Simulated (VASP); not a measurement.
A run of VASP 6.6.1:

The input INCAR:

```
SYSTEM = Cu12Cl
PREC = Accurate ; ENCUT = 520
EDIFF = 1E-6 ; ISMEAR = 0
SIGMA = 0.1 ; LREAL = .FALSE.
LASPH = .TRUE. ; NELM = 100
ALGO = Normal ; ISIF = 2
LWAVE = .FALSE. ; LCHARG = .FALSE.
LDIPOL = .TRUE. ; IDIPOL = 3
DIPOL = 0.5 0.5 0.325 ; GGA = PE
IBRION = 2 ; NSW = 36
EDIFFG = -0.025 ; KPAR = 4
```

File KPOINTS:

```
Automatic mesh
0
G
  6 6 1
  0 0 0
```

Contents of POSCAR:

```
Cu12Cl
1.0
    5.1319544695      0.0000000000      0.0000000000
   -2.5659772347      4.4444029416      0.0000000000
    0.0000000000      0.0000000000     19.6215699677
Cu Cl
12 1
Selective dynamics
Direct
    0.3333333333      0.1666666667      0.2038572860  F F F
    0.3333333333      0.6666666667      0.2038572860  F F F
    0.8333333333      0.1666666667      0.2038572860  F F F
    0.8333333333      0.6666666667      0.2038572860  F F F
    0.1666666667      0.3333333333      0.3088787987  F F F
    0.1666666667      0.8333333333      0.3088787987  F F F
    0.6666666667      0.3333333333      0.3088787987  F F F
    0.6666666667      0.8333333333      0.3088787987  F F F
    0.0000000000      0.0000000000      0.4139103028  F F F
    0.0000000000      0.5000000000      0.4139103028  F F F
    0.5000000000      0.0000000000      0.4139103028  F F F
    0.5000000000      0.5000000000      0.4139103028  F F F
    0.0000000000      0.1666666667      0.5164871304  F F T
```

Potentials or basis: VASP PAW PBE potentials, release 64 (Cu, Cl).

Launch:

```console
$ cat potpaw_PBE.64/Cu/POTCAR potpaw_PBE.64/Cl/POTCAR > POTCAR
$ mpirun -np 4 vasp_std > vasp.out
```

Hardware: 4 MPI ranks on Intel(R) Xeon(R) 6975P-C (Granite Rapids), on a shared host.

Estimate the wall time of this run.

Run time: 10 min on 4 MPI ranks on Intel(R) Xeon(R) 6975P-C (Granite Rapids), with other jobs on the host, peak memory 0.92 GiB a rank. Counts: scf iterations 48, k points 20, ion steps 3.
